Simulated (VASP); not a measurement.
A run of VASP 6.6.1 is set up as follows.

The input POSCAR:

```
PtS2
1.0
    3.5526415803      0.0000000000      0.0000000000
   -1.7763207902      3.0766778591      0.0000000000
    0.0000000000      0.0000000000      5.1227110450
Pt S
1 2
Direct
    0.0000000000      0.0000000000      0.0000000000
    0.3333333333      0.6666666667      0.2392599773
    0.6666666667      0.3333333333      0.7607400227
```

File INCAR.step1:

```
PREC = Accurate
ENCUT = 520
EDIFF = 1E-5
ISMEAR = 0
SIGMA = 0.001
LREAL = False
LASPH = True
NELM = 100
ALGO = Normal
ISIF = 2
LWAVE = True
LCHARG = False
GGA = PE
NBANDS = 18
```

INCAR.step2

```
PREC = Accurate
ENCUT = 520
EDIFF = 1E-6
ISMEAR = 0
SIGMA = 0.001
LREAL = False
LASPH = True
NELM = 100
ALGO = Normal
ISIF = 2
LWAVE = False
LCHARG = False
GGA = PE
LHFCALC = True
HFSCREEN = 0.2079
PRECFOCK = Normal
ISTART = 1
NBANDS = 18
```

The input KPOINTS:

```
Automatic mesh
0
Gamma
  6 6 2
```

Potentials or basis: VASP PAW PBE potentials, release 64 (Pt, S).

Launch:

```console
$ cat potpaw_PBE.64/Pt/POTCAR potpaw_PBE.64/S/POTCAR > POTCAR
$ cp INCAR.step1 INCAR
$ mpirun -np 1 vasp_std > vasp.out
$ cp INCAR.step2 INCAR
$ mpirun -np 1 vasp_std > vasp.out
```

Problem. What does it give for the pressure?

Solution. -1.4 GPa.

Problem. What does it give for the largest force?

Solution. 0.399 eV/Å.

Problem. Predict the band gap on the k mesh.

Solution. 1.42 eV (least direct gap 2.32 eV).

Stress tensor (GPa, compression positive):
```
-1.80  0.00  0.00
 0.00 -1.80  0.00
 0.00  0.00 -0.46
```

Caveat: the k points lie up to 0.61 Å⁻¹ apart; the PAW data sets were made with another functional, which shifts forces and pressure a little; spin-orbit coupling is left out, which moves the levels of the heavy elements. A k mesh can miss the band edges.

Time and hardware: the HSE06 single point behind this (3 atoms in its input) took 17 min on one MPI rank of Intel Xeon Platinum 8259CL (Skylake/Cascade Lake). The host was shared with other jobs, which can slow a run.
